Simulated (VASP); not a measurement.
Set up this calculation in VASP 6.6.1, as the native input.

```
Task                   : single point
Functional             : PBE
Potentials or basis    : VASP PAW PBE potentials, release 64 (Ga_d, P, In_d)
Cutoff                 : 500 eV
k mesh                 : 4 × 4 × 4
Occupations            : methfessel-paxton, width 0.001 eV
Spin                   : no spin polarisation
Dipole correction      : no
Further INCAR settings : ALGO = Normal; EDIFF = 1e-06; NBANDS = 26
```

The structure of InGaP2 lies in POSCAR:

```
InGaP2
1.0
    4.0043302189      0.0000000000      0.0000000000
    0.0000000000      4.0043302189      0.0000000000
    0.0000000000      0.0000000000      5.7125965203
Ga P In
1 2 1
Direct
    0.0000000000      0.0000000000      0.0000000000
    0.0000000000      0.5000000000      0.2286480184
    0.5000000000      0.0000000000      0.7713519816
    0.5000000000      0.5000000000      0.5000000000
```

One way to write it, as run:

INCAR

```
PREC = Accurate ; ENCUT = 500
EDIFF = 1E-6 ; ISMEAR = 1
SIGMA = 0.001 ; LREAL = False
LASPH = True ; NELM = 120
ALGO = Normal ; ISIF = 2
LWAVE = False ; LCHARG = False
GGA = PE ; NBANDS = 26
GGA_COMPAT = False
```

KPOINTS

```
Automatic mesh
0
Gamma
  4 4 4
```

Potentials or basis: VASP PAW PBE potentials, release 64 (Ga_d, P, In_d).

Command:

```bash
$ cat potpaw_PBE.64/Ga_d/POTCAR potpaw_PBE.64/P/POTCAR potpaw_PBE.64/In_d/POTCAR > POTCAR
$ mpirun -np 1 vasp_std > vasp.out
```

It gave:

```json
{"Pressure": "2.0 GPa", "Largest force": "0.005 eV/Å", "Band gap on the k mesh": "0.91 eV"}
```

Caveat: spin-orbit coupling is left out, which moves the levels of the heavy elements.

Run time: 62 s on 1 thread of AMD EPYC (Zen 3), with other jobs on the host, peak memory 0.17 GiB.
